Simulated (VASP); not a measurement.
Here is a VASP 6.6.1 calculation.

File INCAR:

```
SYSTEM = Al2Ag3
PREC = Accurate
ENCUT = 400
EDIFF = 1E-6
ISMEAR = -1
SIGMA = 0.05
LREAL = .False.
LASPH = .True.
NELM = 120
ALGO = Normal
ISIF = 2
LWAVE = .False.
LCHARG = .False.
LDIPOL = .True.
IDIPOL = 3
DIPOL = 0.5 0.5 0.500
GGA = PE
NBANDS = 28
GGA_COMPAT = .False.
NELMDL = -8
```

The input KPOINTS:

```
regular mesh
0
Gamma
  10 10 1
  0 0 0
```

The input POSCAR:

```
Al2Ag3
1.0
    2.9263865524      0.0000000000      0.0000000000
   -1.4631932762      2.5343250957      0.0000000000
    0.0000000000      0.0000000000     23.8552088600
Ag Al
3 2
Direct
    0.6666666700      0.3333333400      0.3143967443
    0.6666666700      0.3333333400      0.5000000000
    0.6666666700      0.3333333400      0.6856032557
    0.0000000000      0.0000000000      0.4071983721
    0.0000000000      0.0000000000      0.5928016279
```

Potentials or basis: VASP PAW PBE potentials, release 64 (Ag, Al).

The run is started by

```bash
$ cat potpaw_PBE.64/Ag/POTCAR potpaw_PBE.64/Al/POTCAR > POTCAR
$ mpirun -np 1 vasp_std > vasp.out
```

Estimate the band gap on the k mesh.

zero (an odd number of electrons rules out a gap without spin polarisation).

What does it give for the largest force?

0.225 eV/Å.

Forces in eV/Å, atoms in the order of the input:
```
Ag   0.000  0.000  0.047
Ag   0.000  0.000  0.000
Ag   0.000  0.000 -0.047
Al   0.000  0.000 -0.225
Al   0.000  0.000  0.225
```

Run time: the PBE single point behind this (5 atoms in its input) took 54 s on one MPI rank of Intel Xeon 8481C. The host was shared, so the time is rough.
